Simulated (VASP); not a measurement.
Here is a VASP 6.6.1 calculation.

The input POSCAR:

```
BaS
1.0
    0.0000000000      3.5194117709      3.5194117709
    3.3364023588      0.0000000000      3.5194117709
    3.3364023588      3.5194117709      0.0000000000
Ba S
1 1
Direct
    0.0000000000      0.0000000000      0.0000000000
    0.2500000000      0.2500000000      0.2500000000
```

Contents of INCAR.step1:

```
SYSTEM = BaS
PREC     = Accurate       ! precision mode
ENCUT    = 520            ! plane-wave cutoff, eV
EDIFF    = 1E-5           ! SCF threshold, eV
ISMEAR   = 0              ! smearing method
SIGMA    = 0.01           ! smearing width, eV
LREAL    = .FALSE.        ! projectors in reciprocal space
LASPH    = .TRUE.         ! aspherical terms in the spheres
NELM     = 60             ! most SCF steps
ALGO     = Normal         ! electronic algorithm
ISIF     = 2              ! what is computed and relaxed
LWAVE    = .TRUE.         ! write WAVECAR
LCHARG   = .FALSE.        ! write CHGCAR
GGA      = PE             ! functional
NBANDS   = 15             ! bands
```

Contents of INCAR.step2:

```
SYSTEM = BaS
PREC     = Accurate       ! precision mode
ENCUT    = 520            ! plane-wave cutoff, eV
EDIFF    = 1E-6           ! SCF threshold, eV
ISMEAR   = 0              ! smearing method
SIGMA    = 0.01           ! smearing width, eV
LREAL    = .FALSE.        ! projectors in reciprocal space
LASPH    = .TRUE.         ! aspherical terms in the spheres
NELM     = 60             ! most SCF steps
ALGO     = Normal         ! electronic algorithm
ISIF     = 2              ! what is computed and relaxed
LWAVE    = .FALSE.        ! write WAVECAR
LCHARG   = .FALSE.        ! write CHGCAR
GGA      = PE             ! functional
LHFCALC  = .TRUE.         ! exact exchange
HFSCREEN = 0.2079         ! screening, 1/A
PRECFOCK = Normal       
ISTART   = 1            
NBANDS   = 15             ! bands
```

KPOINTS

```
regular mesh
0
G
  4 4 4
  0 0 0
```

Potentials or basis: VASP PAW PBE potentials, release 64 (Ba_sv, S).

Launch:

```sh
$ cat potpaw_PBE.64/Ba_sv/POTCAR potpaw_PBE.64/S/POTCAR > POTCAR
$ cp INCAR.step1 INCAR
$ mpirun -np 1 vasp_std > vasp.out
$ cp INCAR.step2 INCAR
$ mpirun -np 1 vasp_std > vasp.out
```

Problem. What does it give for the band gap on the k mesh?

Solution. 3.69 eV (least direct gap 4.28 eV).

Problem. Estimate the pressure.

Solution. 1.9 GPa.

Caveat: the cell differs from its parent crystal (uniaxial x strain -5.2%); the structure was generated, so it needn't be the stable form of BaS; the PAW data sets were made with another functional, which shifts forces and pressure a little; spin-orbit coupling is left out, which moves the levels of the heavy elements. A k mesh can miss the band edges.

Time and hardware: the HSE06 single point behind this (2 atoms in its input) took 7.9 min of wall time on one MPI rank of Intel Xeon 6975P-C (Granite Rapids). The host was shared with other jobs, which can slow a run.
